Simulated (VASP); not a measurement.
Wanted: the native input for a VASP 6.6.1 run.

```yaml
Task: single point
Functional: PBE
Dispersion: D4
Potentials_or_basis: VASP PAW PBE potentials, release 64 (Se, Li_sv)
Cutoff: 750 eV
k_mesh: 6 × 6 × 6
Occupations: gaussian, width 0.01 eV
Spin: no spin polarisation
Dipole_correction: no
Further_INCAR_settings: ALGO = Normal; EDIFF = 1e-06; NBANDS = 13
```

The structure of Li2Se lies in POSCAR:

```
Li2Se
1.0
    0.0000000000      2.9935210614      2.9935210614
    2.9935210614      0.0000000000      2.9935210614
    2.9935210614      2.9935210614      0.0000000000
Se Li
1 2
Direct
    0.0000000000      0.0000000000      0.0000000000
    0.2500000000      0.2500000000      0.2500000000
    0.7500000000      0.7500000000      0.7500000000
```

One way to write it, as run:

INCAR

```
  PREC = Accurate
  ENCUT = 750
  EDIFF = 1E-6
  ISMEAR = 0
  SIGMA = 0.01
  LREAL = False
  LASPH = True
  NELM = 120
  ALGO = Normal
  ISIF = 2
  LWAVE = False
  LCHARG = True
  GGA = PE
  IVDW = 13
  LELF = True
  LVHAR = True
  NBANDS = 13
  GGA_COMPAT = False
```

KPOINTS

```
regular mesh
0
Gamma
  6 6 6
```

Potentials or basis: VASP PAW PBE potentials, release 64 (Se, Li_sv).

Run with:

```console
$ cat potpaw_PBE.64/Se/POTCAR potpaw_PBE.64/Li_sv/POTCAR > POTCAR
$ mpirun -np 1 vasp_std > vasp.out
```

It gave:

```json
{"Pressure": "-0.9 GPa", "Band gap on the k mesh": "2.97 eV (least direct gap 3.42 eV)", "Dispersion energy per atom": "-0.116 eV"}
```

Caveat: the structure was generated, so it needn't be the stable form of Li2Se.

Wall time 49 s on 1 thread of Intel Xeon 8259CL (shared host), peak memory 0.24 GiB.
